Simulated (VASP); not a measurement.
# W16F (a cell with a defect) in VASP: further runs, part 2 of 3

VASP 6.6.1. Earlier steps stand in the parts before.

**3. Single point, LDA**

INCAR reads:

```
PREC     = Accurate       # precision mode
ENCUT    = 520            # plane-wave cutoff, eV
EDIFF    = 1E-6           # SCF threshold, eV
ISMEAR   = 0              # smearing method
SIGMA    = 0.05           # smearing width, eV
LREAL    = Auto         
LASPH    = True           # aspherical terms in the spheres
NELM     = 60             # most SCF steps
ALGO     = Normal         # electronic algorithm
ISIF     = 2              # what is computed and relaxed
LWAVE    = False          # write WAVECAR
LCHARG   = True           # write CHGCAR
LELF     = True           # ELF
LVHAR    = True         
NBANDS   = 130            # bands
```

KPOINTS reads:

```
Automatic mesh
0
Gamma
  3 3 3
```

POSCAR reads:

```
W16F
1.0
    6.3200000000      0.0000000000      0.0000000000
    0.0000000000      6.3200000000      0.0000000000
    0.0000000000      0.0000000000      6.3200000000
W F
16 1
Direct
   -0.0297274742      0.0002723737      0.0199810440
    0.5292437929      0.0002757447      0.0200075492
   -0.0014858917      0.5002672193      0.0013193955
   -0.0013245895      0.0002458622      0.4961550231
    0.2497488668      0.2513316775      0.2524814604
    0.5009794538      0.5002678541      0.0013061467
    0.5008124256      0.0002431267      0.4961602837
    0.7497505669      0.2551889597      0.2535506966
   -0.0051930279      0.5002471997      0.4950813106
    0.2497518171      0.7491875651      0.2524704001
    0.2497334284      0.2797180298      0.7286400626
    0.5046753230      0.5002454109      0.4950785522
    0.7497520723      0.7453262655      0.2535492613
    0.7497370400      0.2514883132      0.7473084572
    0.2497316695      0.7207506925      0.7286164957
    0.7497367355      0.7490164740      0.7473217755
    0.2497729515      0.0002195215     -0.1256786344
```

Potentials or basis: VASP PAW LDA potentials, release 64 (W_sv, F).

On the command line:

```console
> cat potpaw_LDA.64/W_sv/POTCAR potpaw_LDA.64/F/POTCAR > POTCAR
> mpirun -np 1 vasp_std > vasp.out
```

OUTCAR:

```text
PREC = Accurate
   ENCUT = 520
   EDIFF = 1E-6
   ISMEAR = 0
   LREAL = Auto
   LASPH = True
   NELM = 60
   ISIF = 2

 ion  position               nearest neighbor table
   1  0.970  0.000  0.020-  17 1.99   8 2.59  13 2.59  14 2.73  16 2.73   2 2.79   5 2.79  10 2.79
                             4 3.01  11 3.10  15 3.10   3 3.17   3 3.17   4 3.32
   2  0.529  0.000  0.020-  17 1.99   8 2.59  13 2.59  14 2.73  16 2.73   1 2.79   5 2.79  10 2.79
                             7 3.01  11 3.10  15 3.10   6 3.17   6 3.17   7 3.32
   3  0.999  0.500  0.001-  13 2.72   8 2.72  15 2.73  11 2.73  10 2.74   5 2.74  16 2.74  14 2.74
                             9 3.12   6 3.14   1 3.17   1 3.17   6 3.18   9 3.20
   4  0.999  0.000  0.496-  10 2.72   5 2.72  13 2.72   8 2.72  14 2.74  16 2.74  11 2.79  15 2.79
                             1 3.01   7 3.15   9 3.16   9 3.16   7 3.17   1 3.32
   5  0.250  0.251  0.252-   7 2.72   4 2.72  12 2.72   9 2.72   3 2.74   6 2.74   2 2.79   1 2.79
                            11 3.01  10 3.15   8 3.16   8 3.16  10 3.17  11 3.32
   6  0.501  0.500  0.001-  13 2.72   8 2.72  15 2.73  11 2.73  10 2.74   5 2.74  16 2.74  14 2.74
                            12 3.12   3 3.14   2 3.17   2 3.17   3 3.18  12 3.20
   7  0.501  0.000  0.496-  10 2.72   5 2.72  13 2.72   8 2.72  16 2.74  14 2.74  15 2.79  11 2.79
                             2 3.01   4 3.15  12 3.16  12 3.16   4 3.17   2 3.32
[... 2047 lines left out ...]
    127      13.5950      0.00000
 [bands above 127 left out]

------------------------ aborting loop because EDIFF is reached ----------------------------------------

  FORCE on cell =-STRESS in cart. coord.  units (eV):
  Direction    XX          YY          ZZ          XY          YZ          ZX
  --------------------------------------------------------------------------------------
  -------------------------------------------------------------------------------------
  Total       10.8382367     10.8273850     15.0098063     -0.0016021      0.0060394      0.0061078
  in kB       68.7888386     68.7199648     95.2652331     -0.0101685      0.0383312      0.0387656
  external PRESSURE =      77.5913455 kB  Pullay stress =       0.0000000 kB

 VOLUME and BASIS-vectors are now :
 -----------------------------------------------------------------------------
  energy-cutoff  :      520.00
  volume of cell :      252.44
      direct lattice vectors                 reciprocal lattice vectors
     6.320000000  0.000000000  0.000000000     0.158227848  0.000000000  0.000000000
     0.000000000  6.320000000  0.000000000     0.000000000  0.158227848  0.000000000
     0.000000000  0.000000000  6.320000000     0.000000000  0.000000000  0.158227848

 POSITION                                       TOTAL-FORCE (eV/Angst)
 -----------------------------------------------------------------------------------
      6.13212      0.00172      0.12628        -0.112799     -0.000376      0.052327
      3.34482      0.00174      0.12645         0.112204     -0.000732      0.053358
      6.31061      3.16169      0.00834         0.002107     -0.001690     -0.001865
      6.31163      0.00155      3.13570         0.002817      0.000906      0.017721
      1.57841      1.58842      1.59568        -0.000019     -0.004379     -0.019062
      3.16619      3.16169      0.00825        -0.001880     -0.001961     -0.001058
[... 9 lines left out ...]
      4.73834      4.73378      4.72307         0.000824      0.001354      0.002113
      1.57857      0.00139      5.52571         0.000022     -0.000165      0.002656
 -----------------------------------------------------------------------------------
    total drift:                               -0.000504      0.000295     -0.002257

  FREE ENERGIE OF THE ION-ELECTRON SYSTEM (eV)
  ---------------------------------------------------
  free  energy   TOTEN  =      -225.4571871657 eV

  energy  without entropy=     -225.4462641158  energy(sigma->0) =     -225.45172564
```

OSZICAR:

```text
N       E                     dE             d eps       ncg     rms          rms(c)
DAV:   1     0.361060793871E+04    0.36106E+04   -0.12969E+05  3640   0.212E+03
DAV:   2     0.952495067077E+02   -0.35154E+04   -0.34576E+04  3640   0.720E+02
DAV:   3    -0.216890117297E+03   -0.31214E+03   -0.29726E+03  4180   0.184E+02
DAV:   4    -0.235810140110E+03   -0.18920E+02   -0.18244E+02  4328   0.364E+01
DAV:   5    -0.236552115456E+03   -0.74198E+00   -0.73192E+00  4392   0.647E+00    0.904E+01
DAV:   6    -0.227836288997E+03    0.87158E+01   -0.17881E+01  4336   0.190E+01    0.378E+01
DAV:   7    -0.226516886135E+03    0.13194E+01   -0.17851E+01  4512   0.197E+01    0.684E+00
DAV:   8    -0.225478316226E+03    0.10386E+01   -0.64887E+00  4576   0.113E+01    0.229E+00
DAV:   9    -0.225469134173E+03    0.91821E-02   -0.42562E-01  4280   0.263E+00    0.115E+00
DAV:  10    -0.225459292002E+03    0.98422E-02   -0.49583E-02  4608   0.132E+00    0.353E-01
DAV:  11    -0.225457508107E+03    0.17839E-02   -0.15959E-02  4504   0.748E-01    0.163E-01
DAV:  12    -0.225457218471E+03    0.28964E-03   -0.26059E-03  4480   0.291E-01    0.878E-02
DAV:  13    -0.225457189812E+03    0.28658E-04   -0.41940E-04  4512   0.116E-01    0.743E-02
DAV:  14    -0.225457187054E+03    0.27578E-05   -0.53908E-05  4120   0.346E-02    0.424E-02
DAV:  15    -0.225457187389E+03   -0.33454E-06   -0.16765E-05  3768   0.190E-02    0.487E-03
DAV:  16    -0.225457187166E+03    0.22330E-06   -0.32676E-06  3008   0.921E-03
   1 F= -.22545719E+03 E0= -.22545173E+03  d E =-.109230E-01
```

stdout:

```text
POSCAR found type information on POSCAR W F
 POSCAR found :  2 types and      17 ions
 scaLAPACK will be used
 LDA part: xc-table for (Slater(with rela. corr.)+CA(PZ))
 , standard interpolation
 POSCAR, INCAR and KPOINTS ok, starting setup
 FFT: planning ... GRIDC
 FFT: planning ... GRID_SOFT
 FFT: planning ... GRID
 WAVECAR not read
 entering main loop
```

Wall time 21 min (1 thread of AMD EPYC 7R13 (Zen 3), shared host); peak memory 0.41 GiB.

Results:

```
Free energy            : -225.4572 eV
Pressure               : 7.8 GPa
Largest force          : 0.124 eV/Å
Band gap on the k mesh : zero (an odd number of electrons rules out a gap without spin polarisation)
```

Forces on the atoms (eV/Å):
```
W   -0.113  0.000  0.052
W    0.112 -0.001  0.053
W    0.002 -0.002 -0.002
W    0.003  0.001  0.018
W    0.000 -0.004 -0.019
W   -0.002 -0.002 -0.001
W   -0.004  0.001  0.016
W    0.000  0.003  0.007
W   -0.002  0.001 -0.007
W    0.000  0.003 -0.017
W    0.000  0.112 -0.053
W    0.002  0.001 -0.006
W    0.000 -0.002  0.006
W    0.001 -0.001  0.003
W    0.000 -0.111 -0.054
W    0.001  0.001  0.002
F    0.000  0.000  0.003
```

Caveat: spin-orbit coupling is left out, which moves the levels of the heavy elements.

**4. Single point, LDA**

INCAR reads:

```
SYSTEM = W16F
PREC = Accurate
ENCUT = 520
EDIFF = 1E-6
ISMEAR = 0
SIGMA = 0.05
LREAL = Auto
LASPH = .True.
NELM = 100
ALGO = Normal
ISIF = 2
LWAVE = .False.
LCHARG = .True.
GGA = CA
LELF = .True.
LVHAR = .True.
NBANDS = 130
```

KPOINTS reads:

```
Automatic mesh
0
Gamma
  3 3 3
  0 0 0
```

POSCAR reads:

```
W16F
1.0
    6.3200000000      0.0000000000      0.0000000000
    0.0000000000      6.3200000000      0.0000000000
    0.0000000000      0.0000000000      6.3200000000
W F
16 1
Direct
   -0.0294528481     -0.0212984177     -0.0009425633
    0.5296712025     -0.0213349684     -0.0009330696
   -0.0009379747      0.5024901899     -0.0009598101
   -0.0011939873     -0.0026045886      0.4990530063
    0.2500925633      0.2699246835      0.2785286392
    0.5011300633      0.5024841772     -0.0009583861
    0.5013851266     -0.0026077532      0.4990571203
    0.7500933544      0.2512928797      0.2503226266
   -0.0047710443      0.5036846519      0.4990207278
    0.2501009494      0.7461868671      0.2500786392
    0.2500863924      0.2700743671      0.7194371835
    0.5049588608      0.5036764241      0.4990237342
    0.7500987342      0.7449882911      0.2539159810
    0.7500908228      0.2512949367      0.7477474684
    0.2500969937      0.7461824367      0.7479987342
    0.7500954114      0.7450007911      0.7441618671
    0.2501204114      0.1243246835     -0.0010531646
```

On the command line:

```console
> cat potpaw_LDA.64/W_sv/POTCAR potpaw_LDA.64/F/POTCAR > POTCAR
> mpirun -np 1 vasp_std > vasp.out
```

Run time: 19 min. Hardware: 1 thread of AMD EPYC 7R13 (Zen 3), shared host; peak memory 0.4 GiB.

It converged, with:

| Property | Result |
| --- | --- |
| Free energy | -225.4573 eV |
| Pressure | 7.8 GPa |
| Largest force | 0.118 eV/Å |
| Band gap on the k mesh | zero (an odd number of electrons rules out a gap without spin polarisation) |

Forces in eV/Å, atoms in the order of the input:
```
W   -0.100 -0.055 -0.001
W    0.100 -0.054 -0.002
W    0.000 -0.020 -0.001
W    0.004 -0.005 -0.002
W    0.000  0.056  0.104
W    0.000 -0.020  0.000
W   -0.005 -0.005 -0.001
W    0.000  0.004 -0.004
W   -0.011 -0.004  0.000
W   -0.001  0.019 -0.002
W    0.000  0.049 -0.101
W    0.011 -0.004 -0.001
W    0.001  0.004  0.008
W    0.001  0.007  0.006
W    0.000  0.021  0.001
W    0.001  0.004 -0.011
F    0.000  0.005  0.005
```

Stress tensor (GPa, compression positive):
```
 6.88  0.00  0.00
 0.00  9.52 -0.01
 0.00 -0.01  6.87
```

Levels at points of the mesh, in eV from the Fermi level:
```
           k point  band 113  band 114  band 115  band 116  band 117  band 118
(0.00, 0.00, 0.00)     -0.51      0.03      0.09      0.09      0.55      0.71
```

Caveat: spin-orbit coupling is left out, which moves the levels of the heavy elements.

[end of part 2 of 3]
